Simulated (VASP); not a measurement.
A run of VASP 6.6.1 is set up as follows.

INCAR

```
SYSTEM = Mo16F
  ALGO = Normal
  EDIFF = 1E-6
  ENCUT = 520
  GGA = PE
  ISIF = 2
  ISMEAR = -1
  LASPH = .True.
  LCHARG = .False.
  LREAL = Auto
  LWAVE = .False.
  NBANDS = 130
  NELM = 100
  PREC = Accurate
  SIGMA = 0.1
```

Contents of KPOINTS:

```
k-points
0
Gamma
  3 3 3
  0 0 0
```

The input POSCAR:

```
Mo16F
1.0
    6.3000000000      0.0000000000      0.0000000000
    0.0000000000      6.3000000000      0.0000000000
    0.0000000000      0.0000000000      6.3000000000
Mo F
16 1
Direct
    0.0046631746      0.0037379365     -0.0000396825
    0.4960277778      0.0037377778     -0.0000390476
    0.0018695238      0.4962769841     -0.0000393651
    0.0024315873      0.0001050794      0.4999609524
    0.2503112698      0.2445725397      0.2456388889
    0.4987788889      0.4962830159     -0.0000395238
    0.4982726984      0.0000966667      0.4999619048
    0.7503177778      0.2482047619      0.2478853968
    0.0302409524      0.4737679365      0.4999606349
    0.2503649206      0.7520306349      0.2484158730
    0.2503112698      0.2445698413      0.7542820635
    0.4702626984      0.4736446032      0.4999590476
    0.7504215873      0.7746038095      0.2199753968
    0.7503176190      0.2482061905      0.7520363492
    0.2503647619      0.7520269841      0.7515057143
    0.7504206349      0.7746052381      0.7799452381
    0.7502125397      0.6241466667      0.4999601587
```

Potentials or basis: VASP PAW PBE potentials, release 64 (Mo_sv, F).

Run with:

```sh
$ cat potpaw_PBE.64/Mo_sv/POTCAR potpaw_PBE.64/F/POTCAR > POTCAR
$ mpirun -np 1 vasp_std > vasp.out
```

(1) Predict the band gap on the k mesh.

(2) What does it give for the pressure?

## Answers

(1) zero (an odd number of electrons rules out a gap without spin polarisation).

(2) 16.1 GPa.

Cost: the PBE single point behind this (17 atoms in its input) needed 9.5 min of wall time on one MPI rank of AMD EPYC 7R13 (Zen 3). The host was shared with other jobs, which can slow a run.
